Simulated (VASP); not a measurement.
# FeO in VASP: settings compared, part 3 of 3

VASP 6.6.1. Earlier steps stand in the parts before.

## Step 6: Single point, r2SCAN, collinear spin, ferromagnetic start

Input file POSCAR:

```
FeO
1.0
    3.0458920022      0.0000000000      0.0000000000
    0.0000000000      3.0458920022      0.0000000000
    0.0000000000      0.0000000000      5.4642115070
Fe O
2 2
Direct
    0.5000000000      0.0000000000      0.5000000000
    0.0000000000      0.5000000000      0.0000000000
    0.5000000000      0.5000000000      0.2500000000
    0.5000000000      0.5000000000      0.7500000000
```

Input file INCAR.step1:

```
ALGO = Normal ; EDIFF = 1E-5
ENCUT = 660 ; GGA = PE
GGA_COMPAT = False ; ISMEAR = -1
ISPIN = 2 ; LASPH = True
LCHARG = False ; LMAXMIX = 4
LREAL = False ; LWAVE = True
MAGMOM = 3 3 0 0 ; NBANDS = 26
NELM = 200 ; PREC = Accurate
SIGMA = 0.05
```

Input file INCAR.step2:

```
ALGO = Normal ; EDIFF = 1E-6
ENCUT = 660 ; GGA_COMPAT = False
ISIF = 2 ; ISMEAR = -1
ISPIN = 2 ; ISTART = 1
LASPH = True ; LCHARG = False
LMAXMIX = 4 ; LMIXTAU = True
LORBIT = 11 ; LREAL = False
LWAVE = False ; MAGMOM = 3 3 0 0
METAGGA = R2SCAN ; NBANDS = 26
NELM = 200 ; PREC = Accurate
SIGMA = 0.05
```

Input file KPOINTS:

```
k-points
0
Gamma
  9 9 5
```

Potentials or basis: VASP PAW PBE potentials, release 64 (Fe, O).

On the command line:

```
$ cat potpaw_PBE.64/Fe/POTCAR potpaw_PBE.64/O/POTCAR > POTCAR
$ cp INCAR.step1 INCAR
$ mpirun -np 1 vasp_std > vasp.out
$ cp INCAR.step2 INCAR
$ mpirun -np 1 vasp_std > vasp.out
```

OUTCAR:

```text
EDIFF = 1E-6
   ENCUT = 660
   ISIF = 2
   ISMEAR = -1
   ISPIN = 2
   ISTART = 1
   LASPH = True
   LORBIT = 11
   LREAL = False
   METAGGA = R2SCAN
   NELM = 200
   PREC = Accurate

 ion  position               nearest neighbor table
   1  0.500  0.000  0.500-   3 2.05   4 2.05   3 2.05   4 2.05
   2  0.000  0.500  0.000-   3 2.05   4 2.05   3 2.05   4 2.05
   3  0.500  0.500  0.250-   1 2.05   2 2.05   1 2.05   2 2.05
   4  0.500  0.500  0.750-   1 2.05   2 2.05   1 2.05   2 2.05

  LATTYP: Found a simple tetragonal cell.
 ALAT       =     3.0458920022
 C/A-ratio  =     1.7939610147

  Lattice vectors:

 A1 = (   3.0458920022,   0.0000000000,   0.0000000000)
 A2 = (   0.0000000000,   3.0458920022,   0.0000000000)
 A3 = (   0.0000000000,   0.0000000000,   5.4642115070)

Analysis of symmetry for initial positions (statically):
=====================================================================
 Subroutine PRICEL returns:
 Original cell was already a primitive cell.

 Routine SETGRP: Setting up the symmetry group for a
 simple tetragonal supercell.

 Subroutine GETGRP returns: Found 16 space group operations
 (whereof  8 operations were pure point group operations)
 out of a pool of 16 trial point group operations.

The static configuration has the point symmetry D_2h.
 The point group associated with its full space group is D_4h.

Analysis of symmetry for dynamics (positions and initial velocities):
=====================================================================
 Subroutine PRICEL returns:
 Original cell was already a primitive cell.

 Routine SETGRP: Setting up the symmetry group for a
 simple tetragonal supercell.

 Subroutine GETGRP returns: Found 16 space group operations
 (whereof  8 operations were pure point group operations)
 out of a pool of 16 trial point group operations.

The dynamic configuration has the point symmetry D_2h.
 The point group associated with its full space group is D_4h.

Analysis of structural, dynamic, and magnetic symmetry:
=====================================================================
 Subroutine PRICEL returns:
 Original cell was already a primitive cell.

 Routine SETGRP: Setting up the symmetry group for a
 simple tetragonal supercell.

 Subroutine GETGRP returns: Found 16 space group operations
 (whereof  8 operations were pure point group operations)
 out of a pool of 16 trial point group operations.

The overall configuration has the point symmetry D_2h.
 The point group associated with its full space group is D_4h.

 Subroutine INISYM returns: Found 16 space group operations
 (whereof  8 operations are pure point group operations),
 and found     1 'primitive' translations

----------------------------------------------------------------------------------------

                                     Primitive cell

  volume of cell :      50.6940

  direct lattice vectors                    reciprocal lattice vectors
     3.045892002  0.000000000  0.000000000     0.328311050  0.000000000  0.000000000
     0.000000000  3.045892002  0.000000000     0.000000000  0.328311050  0.000000000
     0.000000000  0.000000000  5.464211507     0.000000000  0.000000000  0.183009021

  length of vectors
     3.045892002  3.045892002  5.464211507     0.328311050  0.328311050  0.183009021

  position of ions in fractional coordinates (direct lattice)
[... 83 lines left out ...]
   EDIFF  = 0.1E-05   stopping-criterion for ELM
   LREAL  =      F    real-space projection
   EDIFFG = 0.1E-04   stopping-criterion for IOM
   NSW    =      0    number of steps for IOM
   IBRION =     -1    ionic relax: 0-MD 1-quasi-New 2-CG
   NFREE  =      0    steps in history (QN), initial steepest desc. (CG)
   ISIF   =      2    stress and relaxation
   ISYM   =      2    0-nonsym 1-usesym 2-fastsym
   POTIM  = 0.5000    time-step for ionic-motion
   TEBEG  =    0.0;   TEEND  =   0.0 temperature during run
   PSTRESS=    0.0 pullay stress
   NELECT =      28.0000    total number of electrons
   NUPDOWN=      -1.0000    fix difference up-down
   EMIN   =  10.00;   EMAX   =-10.00  energy-range for DOS
   EFERMI =   0.00;   METHOD = LEGACY
   ISMEAR =    -1;   SIGMA  =   0.05  broadening in eV -4-tet -1-fermi 0-gaus
   EFERMI_NEDOS =   21; number of points for ismear=-14 and -15
   IALGO  =     38    algorithm
   IMIX   =      4    mixing-type and parameters
     AMIX     =   0.40;   BMIX     =  1.00
     AMIX_MAG =   1.60;   BMIX_MAG =  1.00
  volume/ion in A,a.u.               =      12.67        85.52
  Fermi-wavevector in a.u.,A,eV,Ry     =   1.343204  2.538288 24.547594  1.804197
  Thomas-Fermi vector in A             =   2.471297
   LORBIT       =     11    0 simple, 1 ext, 2 COOP (PROOUT), +10 PAW based schemes
   METAGGA = R2SCAN    functional components
   LHFCALC =     F    Hartree Fock is set to
   AEXX    =    0.0000 exact exchange contribution
   IVDW    =     0    specifies the selected vdW correction
   LEPSILON=     F    determine dielectric tensor
   LRPA    =     F    only Hartree local field effects (RPA)
 spin polarized calculation
  energy-cutoff  :      660.00
  volume of cell :       50.69
 maximum number of plane-waves:      1965
 NGX is ok and might be reduce to    28

 number of electron      27.9999994 magnetization       8.0003343

 Free energy of the ion-electron system (eV)
  ---------------------------------------------------
  ext. energy  EPLUGINS =         0.00000000
  ---------------------------------------------------
  free energy    TOTEN  =       -45.43272096 eV

  energy without entropy =      -45.41851252  energy(sigma->0) =      -45.42561674

 E-fermi :   4.0869     XC(G=0): -11.3045

 val. band max:        4.0831478863   @ k =   0.3333   0.3333   0.0000
 cond. band min:       4.0900263800   @ k =   0.4444   0.1111   0.2000
 fundamental gap:      0.0068784937
 Fermi energy:         4.0869493620

 spin component 1

 k-point     1 :       0.0000    0.0000    0.0000
  band No.  band energies     occupation
      1     -17.1958      1.00000
      2     -16.2351      1.00000
      3      -4.8085      1.00000
      4      -2.9156      1.00000
      5      -2.9156      1.00000
      6      -1.4165      1.00000
[... 685 lines left out ...]
     25      16.7567      0.00000
     26      19.2221      0.00000

 [... further k-points ...]

 spin component 2

 k-point     1 :       0.0000    0.0000    0.0000
  band No.  band energies     occupation
      1     -16.6341      1.00000
      2     -15.6410      1.00000
      3      -3.7812      1.00000
      4      -0.7653      1.00000
      5      -0.7653      1.00000
      6       0.3590      1.00000
[... 685 lines left out ...]
     25      18.1359      0.00000
     26      20.2841      0.00000

 [... further k-points ...]

------------------------ aborting loop because EDIFF is reached ----------------------------------------

  FORCE on cell =-STRESS in cart. coord.  units (eV):
  Direction    XX          YY          ZZ          XY          YZ          ZX
  --------------------------------------------------------------------------------------
  -------------------------------------------------------------------------------------
  Total       -2.5730755     -2.5730755     -4.0899466     -0.0000000      0.0000000      0.0000000
  in kB      -81.3217310    -81.3217310   -129.2622516     -0.0000000      0.0000000      0.0000000
  external PRESSURE =     -97.3019046 kB  Pullay stress =       0.0000000 kB

 VOLUME and BASIS-vectors are now :
 -----------------------------------------------------------------------------
  energy-cutoff  :      660.00
  volume of cell :       50.69
      direct lattice vectors                 reciprocal lattice vectors
     3.045892002  0.000000000  0.000000000     0.328311050  0.000000000  0.000000000
     0.000000000  3.045892002  0.000000000     0.000000000  0.328311050  0.000000000
     0.000000000  0.000000000  5.464211507     0.000000000  0.000000000  0.183009021

 POSITION                                       TOTAL-FORCE (eV/Angst)
 -----------------------------------------------------------------------------------
      1.52295      0.00000      2.73211         0.000000      0.000000      0.000000
      0.00000      1.52295      0.00000         0.000000      0.000000      0.000000
      1.52295      1.52295      1.36605         0.000000     -0.000000      0.000000
      1.52295      1.52295      4.09816        -0.000000     -0.000000      0.000000
 -----------------------------------------------------------------------------------
    total drift:                                0.000000      0.000000      0.000000

  FREE ENERGIE OF THE ION-ELECTRON SYSTEM (eV)
  ---------------------------------------------------
  free  energy   TOTEN  =       -45.4327209624 eV

  energy  without entropy=      -45.4185125161  energy(sigma->0) =      -45.42561674

 total charge

# of ion       s       p       d       tot
------------------------------------------
    1        0.346   0.378   5.936   6.660
    2        0.346   0.378   5.936   6.660
    3        1.558   3.473   0.000   5.031
    4        1.558   3.473   0.000   5.031
--------------------------------------------------
tot          3.808   7.702  11.872  23.382

 magnetization (x)

# of ion       s       p       d       tot
------------------------------------------
    1        0.022   0.010   3.664   3.696
    2        0.022   0.010   3.664   3.696
    3        0.021   0.236   0.000   0.257
    4        0.021   0.236   0.000   0.257
--------------------------------------------------
tot          0.087   0.493   7.327   7.907
```

Run time: 14 min. Hardware: 1 thread of Oxide Virtual Turin-like, shared host; peak memory 0.27 GiB.

What came out:

* Free energy: -45.4327 eV
* Pressure: -9.7 GPa
* Band gap on the k mesh: zero (filled and empty bands overlap)
* Net moment: 8.00 μB per cell
* Site moments: Fe +3.70; O +0.26 μB
* Valence electrons inside the program's atomic spheres: Fe 6.66; O 5.03

Caveat: the cell stands under tension; the PAW data sets were made with another functional, which shifts forces and pressure a little; semilocal functionals often make such compounds metallic where correlation or magnetic order opens a gap, which also shifts bond lengths; the run started ferromagnetic, and an antiferromagnetic order may lie lower in energy. With open d or f shells a metallic result of r2SCAN can be an artefact of self-interaction; +U or a hybrid may open a gap.

## Step 7: Overview

```tsv
level	potentials or basis	spin	cell	cutoff (eV)	gap on the mesh (eV)	pressure (GPa)	moment (μB)	largest force (eV/Å)
PBE	VASP PAW PBE potentials, release 64 (Fe, O)	collinear, ferromagnetic start	a = 3.046, b = 3.046, c = 5.464 Å, 4 atoms, atomic positions A	520	none	-9.0	7.49	0.29
PBEsol	VASP PAW PBE potentials, release 64 (Fe, O)	collinear	a = 3.046, b = 3.046, c = 5.464 Å, 4 atoms, atomic positions B	520	none	-27.3	3.46	0.77
LDA	VASP PAW LDA potentials, release 64 (Fe, O)	collinear, ferromagnetic start	a = 3.106, b = 3.106, c = 5.571 Å, 4 atoms, atomic positions B	600	none	-27.7	6.93	-
r2SCAN	VASP PAW PBE potentials, release 64 (Fe, O)	collinear, ferromagnetic start	a = 3.046, b = 3.046, c = 5.464 Å, 4 atoms, atomic positions B	660	none	-9.7	8.00	-
```

Alike in all rows: task single point; k mesh 9 × 9 × 5; smearing fermi-dirac 0.05 eV.

Caveats: semilocal functionals often make such compounds metallic where correlation or magnetic order opens a gap, which also shifts bond lengths; the run started ferromagnetic, and an antiferromagnetic order may lie lower in energy (at least some runs); the cell stands under tension (at least some runs); the PAW data sets were made with another functional, which shifts forces and pressure a little (at least some runs); the stress differs along the axes, from -33 to -21 GPa (at least some runs); the stress differs along the axes, from -33 to -25 GPa (at least some runs).

Absolute energies hang on the potentials; compare differences alone.
